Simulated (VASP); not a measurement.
Wanted: the native input for a VASP 6.6.1 run.

| Quantity | Value |
| --- | --- |
| Task | single point |
| Functional | PBE |
| Dispersion | D3(BJ) |
| Potentials or basis | VASP PAW PBE potentials, release 64 (Te, Pt) |
| Cutoff | 400 eV |
| k mesh | 12 × 12 × 1 |
| Occupations | gaussian, width 0.04 eV |
| Spin | no spin polarisation |
| Dipole correction | yes |
| Further INCAR settings | ALGO = Normal; EDIFF = 1e-06; NBANDS = 18; NELMDL = -8 |

The structure of Te2Pt lies in POSCAR:

```
Te2Pt
1.0
    4.0486776388      0.0000000000      0.0000000000
   -2.0243388194      3.5062576870      0.0000000000
    0.0000000000      0.0000000000     28.0000000000
Te Pt
2 1
Direct
    0.3333333333      0.6666666667      0.2732243012
    0.6666666667      0.3333333333      0.3708973132
    0.0000000000      0.0000000000      0.3222112595
```

These files were run (other wordings do the same):

INCAR

```
SYSTEM = Te2Pt
  PREC = Accurate
  ENCUT = 400
  EDIFF = 1E-6
  ISMEAR = 0
  SIGMA = 0.04
  LREAL = .False.
  LASPH = .True.
  NELM = 120
  ALGO = Normal
  ISIF = 2
  LWAVE = .False.
  LCHARG = .True.
  LDIPOL = .True.
  IDIPOL = 3
  DIPOL = 0.5 0.5 0.322
  GGA = PE
  IVDW = 12
  LELF = .True.
  LVHAR = .True.
  LVACPOTAV = .True.
  NBANDS = 18
  GGA_COMPAT = .False.
  NELMDL = -8
```

KPOINTS

```
regular mesh
0
Gamma
  12 12 1
  0 0 0
```

Potentials or basis: VASP PAW PBE potentials, release 64 (Te, Pt).

The run is started by

```sh
$ cat potpaw_PBE.64/Te/POTCAR potpaw_PBE.64/Pt/POTCAR > POTCAR
$ mpirun -np 1 vasp_std > vasp.out
```

It gave:

| Item | Value |
| --- | --- |
| Largest force | 0.052 eV/Å |
| Band gap on the k mesh | 0.84 eV (least direct gap 1.09 eV) |
| Dispersion energy per atom | -0.335 eV |

Caveat: spin-orbit coupling is left out, which moves the levels of the heavy elements.

It took 3.1 min on 1 thread of Intel Xeon 8481C, with other jobs on the host, peak memory 0.44 GiB.
